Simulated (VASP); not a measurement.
Wanted: the native input for a VASP 6.6.1 run.

| Item | Value |
| --- | --- |
| Task | single point |
| Functional | PBE |
| Dispersion | D3(BJ) |
| Potentials or basis | VASP PAW PBE potentials, release 64 (C, H) |
| Cutoff | 520 eV |
| k mesh | 6 × 6 × 1 |
| Occupations | gaussian, width 0.1 eV |
| Spin | no spin polarisation |
| Dipole correction | yes |
| Further INCAR settings | ALGO = Normal; EDIFF = 1e-07; NBANDS = 28 |

The structure of HC4 lies in POSCAR:

```
HC4
1.0
    4.9314011428      0.0000000001      0.0000000000
   -2.4657005715      4.2707186659      0.0000000000
    0.0000000000      0.0000000000     18.0000000000
C H
8 2
Direct
    0.1666666667      0.3333333333      0.2222222222
    0.1666666667      0.8333333333      0.2222222222
    0.6666666667      0.3333333333      0.2222222222
    0.6666666667      0.8333333333      0.2222222222
    0.3333333333      0.1666666667      0.2222222222
    0.3333333333      0.6666666667      0.2222222222
    0.8333333333      0.1666666667      0.2222222222
    0.8333333333      0.6666666667      0.2222222222
    0.1568211181      0.1568221095      0.2472222222
    0.3431788819      0.3431778905      0.2472222222
```

The input as run:

INCAR

```
ALGO = Normal ; DIPOL = 0.5 0.5 0.227
EDIFF = 1E-7 ; ENCUT = 520
GGA = PE ; IDIPOL = 3
ISIF = 2 ; ISMEAR = 0
IVDW = 12 ; LASPH = True
LCHARG = False ; LDIPOL = True
LREAL = False ; LWAVE = False
NBANDS = 28 ; NELM = 100
PREC = Accurate ; SIGMA = 0.1
```

KPOINTS

```
k-points
0
Gamma
  6 6 1
```

Potentials or basis: VASP PAW PBE potentials, release 64 (C, H).

Command:

```bash
$ cat potpaw_PBE.64/C/POTCAR potpaw_PBE.64/H/POTCAR > POTCAR
$ mpirun -np 1 vasp_std > vasp.out
```

Results of the run:

* Largest force: 20.385 eV/Å
* Band gap on the k mesh: zero (bands 17 and 18 overlap by 0.88 eV)
* Dispersion energy per atom: -0.080 eV

Wall time 6.6 min on 1 thread of Intel(R) Xeon(R) 6975P-C (Granite Rapids), with other jobs on the host, peak memory 0.53 GiB.
